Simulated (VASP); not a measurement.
# WS2 (R3m) in VASP: settings compared, part 2 of 2

VASP 6.6.1.

## Step 4: Single point, PBE+D3(BJ) (19.11 Å³/atom)

This run uses another cell than the first one, of 19.11 Å³/atom.

Input file INCAR:

```
PREC = Accurate
ENCUT = 520
EDIFF = 1E-7
ISMEAR = 0
SIGMA = 0.02
LREAL = F
LASPH = T
NELM = 100
ALGO = Normal
ISIF = 2
LWAVE = F
LCHARG = F
GGA = PE
IVDW = 12
NBANDS = 20
```

Input file KPOINTS:

```
Automatic mesh
0
Gamma
  12 12 12
```

Input file POSCAR:

```
WS2
1.0
    1.5898617775      0.9179071252      6.5484558170
   -1.5898617775      0.9179071252      6.5484558170
    0.0000000000     -1.8358142504      6.5484558170
W S
1 2
Direct
    0.0006734059      0.0006734059      0.0006734059
    0.2540149969      0.2540149969      0.2540149969
    0.4140115971      0.4140115971      0.4140115971
```

Potentials or basis: VASP PAW PBE potentials, release 64 (W_sv, S).

Launch:

```
$ cat potpaw_PBE.64/W_sv/POTCAR potpaw_PBE.64/S/POTCAR > POTCAR
$ mpirun -np 1 vasp_std > vasp.out
```

OUTCAR:

```text
PREC = Accurate
   ENCUT = 520
   EDIFF = 1E-7
   ISMEAR = 0
   LREAL = F
   LASPH = T
   NELM = 100
   ISIF = 2
   GGA = PE
   IVDW = 12
 IVDW          = 12

 ion  position               nearest neighbor table
   1  0.001  0.001  0.001-   2 2.42   2 2.42   2 2.42   3 2.42   3 2.42   3 2.42
   2  0.254  0.254  0.254-   1 2.42   1 2.42   1 2.42
   3  0.414  0.414  0.414-   1 2.42   1 2.42   1 2.42

  LATTYP: Found a trigonal (rhomboedric) cell.
 ALAT       =     6.8009181402
 COS(alpha) =     0.8907016420

  Lattice vectors:

 A1 = (   1.5898617775,   0.9179071252,   6.5484558170)
 A2 = (  -1.5898617775,   0.9179071252,   6.5484558170)
 A3 = (   0.0000000000,  -1.8358142504,   6.5484558170)

Analysis of symmetry for initial positions (statically):
=====================================================================
 Subroutine PRICEL returns:
 Original cell was already a primitive cell.

 Routine SETGRP: Setting up the symmetry group for a
 trigonal (rhombohedral) supercell.

 Subroutine GETGRP returns: Found  6 space group operations
 (whereof  6 operations were pure point group operations)
 out of a pool of 12 trial point group operations.

The static configuration has the point symmetry C_3v.

Analysis of symmetry for dynamics (positions and initial velocities):
=====================================================================
 Subroutine PRICEL returns:
 Original cell was already a primitive cell.

 Routine SETGRP: Setting up the symmetry group for a
 trigonal (rhombohedral) supercell.

 Subroutine GETGRP returns: Found  6 space group operations
 (whereof  6 operations were pure point group operations)
 out of a pool of 12 trial point group operations.

The dynamic configuration has the point symmetry C_3v.
[... 114 lines left out ...]
   EMIN   =  10.00;   EMAX   =-10.00  energy-range for DOS
   EFERMI =   0.00;   METHOD = LEGACY
   ISMEAR =     0;   SIGMA  =   0.02  broadening in eV -4-tet -1-fermi 0-gaus
   EFERMI_NEDOS =   21; number of points for ismear=-14 and -15
   IALGO  =     38    algorithm
   IMIX   =      4    mixing-type and parameters
     AMIX     =   0.40;   BMIX     =  1.00
     AMIX_MAG =   1.60;   BMIX_MAG =  1.00
  volume/ion in A,a.u.               =      19.11       128.98
  Fermi-wavevector in a.u.,A,eV,Ry     =   1.257718  2.376742 21.522430  1.581854
  Thomas-Fermi vector in A             =   2.391363
   LORBIT       =      0    0 simple, 1 ext, 2 COOP (PROOUT), +10 PAW based schemes
   GGA     = PE    functional components
   LHFCALC =     F    Hartree Fock is set to
   AEXX    =    0.0000 exact exchange contribution
   IVDW    =    12    specifies the selected vdW correction
   LEPSILON=     F    determine dielectric tensor
   LRPA    =     F    only Hartree local field effects (RPA)
 non-spin polarized calculation
 Gauss-broadening in eV      SIGMA  =   0.02
  energy-cutoff  :      520.00
  volume of cell :       57.34
 maximum number of plane-waves:      1561
 NGX is ok and might be reduce to    54
   NGX = 25   NGY = 25   NGZ = 25

 number of electron      26.0000000 magnetization

 Free energy of the ion-electron system (eV)
  ---------------------------------------------------
  ext. energy  EPLUGINS =         0.00000000
  ---------------------------------------------------
  free energy    TOTEN  =       -23.66528966 eV

  energy without entropy =      -23.66528966  energy(sigma->0) =      -23.66528966

 E-fermi :   6.5289     XC(G=0): -10.4440

 val. band max:        6.3945554799   @ k =   0.5000   0.5000   0.5000
 cond. band min:       7.6906216710   @ k =  -0.1667   0.1667   0.0000
 fundamental gap:      1.2960661912
 Fermi energy:         6.5289385050

 k-point     1 :       0.0000    0.0000    0.0000
  band No.  band energies     occupation
      1     -68.0796      2.00000
      2     -32.3157      2.00000
      3     -32.1627      2.00000
      4     -32.1627      2.00000
      5      -8.8606      2.00000
      6      -7.0879      2.00000
[... 541 lines left out ...]
     19      14.5811      0.00000
     20      15.0260      0.00000

 [... further k-points ...]

------------------------ aborting loop because EDIFF is reached ----------------------------------------

 Edisp (eV)   -1.18429

 E8    (eV) :    -0.4975

  FORCE on cell =-STRESS in cart. coord.  units (eV):
  Direction    XX          YY          ZZ          XY          YZ          ZX
  --------------------------------------------------------------------------------------
  -------------------------------------------------------------------------------------
  Total      -0.88913    -0.88913    -0.86104     0.00000    -0.00000     0.00000
  in kB     -24.84422   -24.84422   -24.05943     0.00000    -0.00000     0.00000
  external pressure =      -24.58 kB  Pullay stress =        0.00 kB

 VOLUME and BASIS-vectors are now :
 -----------------------------------------------------------------------------
  energy-cutoff  :      520.00
  volume of cell :       57.34
      direct lattice vectors                 reciprocal lattice vectors
     1.589861777  0.917907125  6.548455817     0.314492748  0.181572473  0.050902586
    -1.589861777  0.917907125  6.548455817    -0.314492748  0.181572473  0.050902586
     0.000000000 -1.835814250  6.548455817     0.000000000 -0.363144946  0.050902586

 POSITION                                       TOTAL-FORCE (eV/Angst)
 -----------------------------------------------------------------------------------
      0.00000      0.00000      0.01323         0.000000     -0.000000      0.000158
      0.00000      0.00000      4.99022         0.000000      0.000000     -0.001890
      0.00000      0.00000      8.13341         0.000000     -0.000000      0.001732
 -----------------------------------------------------------------------------------
    total drift:                                0.000000     -0.000000     -0.000006

  FREE ENERGIE OF THE ION-ELECTRON SYSTEM (eV)
  ---------------------------------------------------
  free  energy   TOTEN  =       -24.8495818150 eV

  energy  without entropy=      -24.8495818150  energy(sigma->0) =      -24.84958181
```

OSZICAR:

```text
N       E                     dE             d eps       ncg     rms          rms(c)
DAV:   1     0.199126917528E+03    0.19913E+03   -0.12975E+04  7568   0.128E+03
DAV:   2    -0.145341756181E+02   -0.21366E+03   -0.20700E+03  8964   0.338E+02
DAV:   3    -0.248960798337E+02   -0.10362E+02   -0.10256E+02  9576   0.704E+01
DAV:   4    -0.250525362290E+02   -0.15646E+00   -0.15634E+00  9228   0.937E+00
DAV:   5    -0.250554784097E+02   -0.29422E-02   -0.29420E-02  9520   0.133E+00    0.262E+01
DAV:   6    -0.238538507908E+02    0.12016E+01   -0.65882E+00  8288   0.172E+01    0.107E+01
DAV:   7    -0.237147828857E+02    0.13907E+00   -0.14308E+00  8016   0.676E+00    0.556E+00
DAV:   8    -0.236660596939E+02    0.48723E-01   -0.26352E-01  8784   0.345E+00    0.117E+00
DAV:   9    -0.236654751773E+02    0.58452E-03   -0.11303E-02  9512   0.738E-01    0.528E-01
DAV:  10    -0.236653060571E+02    0.16912E-03   -0.41632E-03  9000   0.442E-01    0.776E-02
DAV:  11    -0.236652602569E+02    0.45800E-04   -0.56942E-04  8548   0.158E-01    0.574E-02
DAV:  12    -0.236652864031E+02   -0.26146E-04   -0.97215E-05  8436   0.737E-02    0.168E-02
DAV:  13    -0.236652893567E+02   -0.29537E-05   -0.20756E-05  8852   0.329E-02    0.531E-03
DAV:  14    -0.236652895298E+02   -0.17304E-06   -0.19130E-06  9092   0.839E-03    0.313E-03
DAV:  15    -0.236652896568E+02   -0.12703E-06   -0.31073E-07  8940   0.379E-03    0.124E-03
DAV:  16    -0.236652896650E+02   -0.81677E-08   -0.20154E-08  5600   0.952E-04
   1 F= -.24849582E+02 E0= -.24849582E+02  d E =-.161369E-24
```

Run time: 24 min. Hardware: 1 thread of Oxide Virtual Turin-like, shared host; peak memory 0.46 GiB.

Results:

```
Free energy                : -24.8496 eV
Pressure                   : -2.5 GPa
Band gap on the k mesh     : 1.30 eV (least direct gap 1.84 eV)
Dispersion energy per atom : -0.395 eV
```

Caveat: spin-orbit coupling is left out, which moves the levels of the heavy elements.

## Step 5: Relaxation of shape and atoms at fixed volume, PBE+D3(BJ) (15.81 Å³/atom)

This run uses another cell than the first one, of 15.81 Å³/atom.

Input file INCAR:

```
PREC = Accurate
ENCUT = 600
EDIFF = 1E-7
ISMEAR = 0
SIGMA = 0.02
LREAL = F
LASPH = T
NELM = 80
ALGO = Normal
ISIF = 4
LWAVE = F
LCHARG = F
GGA = PE
IVDW = 12
IBRION = 2
NSW = 50
EDIFFG = -0.01
```

KPOINTS is that of step 4.

Input file POSCAR:

```
WS2
1.0
    1.5470213867      0.8931732140      5.7215501697
   -1.5470213867      0.8931732140      5.7215501697
    0.0000000000     -1.7863464281      5.7215501697
W S
1 2
Direct
    0.0006248163      0.0006248163      0.0006248163
    0.2433455125      0.2433455125      0.2433455125
    0.4247296712      0.4247296712      0.4247296712
```

Launch:

```
$ cat potpaw_PBE.64/W_sv/POTCAR potpaw_PBE.64/S/POTCAR > POTCAR
$ mpirun -np 1 vasp_std > vasp.out
```

Run time: 34 min. Hardware: 1 thread of Oxide Virtual Turin-like, shared host; peak memory 0.44 GiB.

The run converged. Its results:

```
Free energy                  : -24.8060 eV
Energy gained by relaxing    : 5.8 meV/atom
Ionic steps                  : 8
Pressure after relaxing      : 7.4 GPa
Largest force after relaxing : 0.003 eV/Å
Band gap on the k mesh       : 0.58 eV (least direct gap 1.88 eV)
Dispersion energy per atom   : -0.484 eV
```

Forces on the atoms (eV/Å):
```
W    0.000  0.000 -0.001
S    0.000  0.000 -0.002
S    0.000  0.000  0.003
```

The path:
```
step  energy change (eV)  largest force (eV/Å)  pressure (GPa)  volume (Å³)
   1              0.0000                0.5894           10.99        47.43
   2             -0.0119                0.1332            7.45        47.43
   3             -0.0131                0.0382            8.23        47.43
   4             -0.0168                0.0199            7.67        47.43
   5             -0.0173                0.0218            7.41        47.43
   6             -0.0173                0.0211            7.42        47.43
   7             -0.0173                0.0339            7.39        47.43
   8             -0.0173                0.0034            7.41        47.43
```

Final structure:
```
W S
1.0
     1.55366    0.89700    5.67279
    -1.55366    0.89700    5.67279
     0.00000   -1.79401    5.67279
W S
1 2
Direct
  0.00060 0.00060 0.00060
  0.24154 0.24154 0.24154
  0.42656 0.42656 0.42656
```

Levels at points of the mesh, in eV from the valence-band top:
```
           k point  band 11  band 12  band 13  band 14  band 15  band 16
(0.00, 0.00, 0.00)    -2.61    -1.83    -1.07     1.84     1.84     2.35
(0.50, 0.00, 0.00)    -2.87    -2.17    -1.93     2.24     2.30     3.23
(0.50, 0.50, 0.00)    -3.86    -2.52    -1.95     2.14     2.49     3.05
(0.50, 0.50, 0.50)    -2.49    -2.49     0.00     1.88     1.88     2.18
```

Caveat: spin-orbit coupling is left out, which moves the levels of the heavy elements.

## Step 6: Overview

| task | level | cell | cutoff (eV) | gap on the mesh (eV) | pressure (GPa) | largest force (eV/Å) |
| --- | --- | --- | --- | --- | --- | --- |
| single point | PBE+D4 | a = 6.308 Å, angles 29.0°, 3 atoms, atomic positions A | 500 | 0.93 | 0.2 | 0.01 |
| single point | r2SCAN | a = 6.308 Å, angles 29.0°, 3 atoms, atomic positions A | 550 | 1.04 | 2.5 | 0.27 |
| single point | PBE+D3(BJ) | a = 6.801 Å, angles 27.0°, 3 atoms, atomic positions B | 520 | 1.30 | -2.5 | - |
| relaxation of shape and atoms at fixed volume | PBE+D3(BJ) | relaxed from a = 5.994 Å, angles 29.9°, 3 atoms, atomic positions C | 600 | 0.58 | 7.4 | - |

Alike in all rows: potentials or basis VASP PAW PBE potentials, release 64 (W_sv, S); no spin polarisation; k mesh 12 × 12 × 12; smearing gaussian 0.02 eV.

Caveats: spin-orbit coupling is left out, which moves the levels of the heavy elements; the PAW data sets were made with another functional, which shifts forces and pressure a little (at least some runs).

Absolute energies hang on the potentials; compare differences alone.
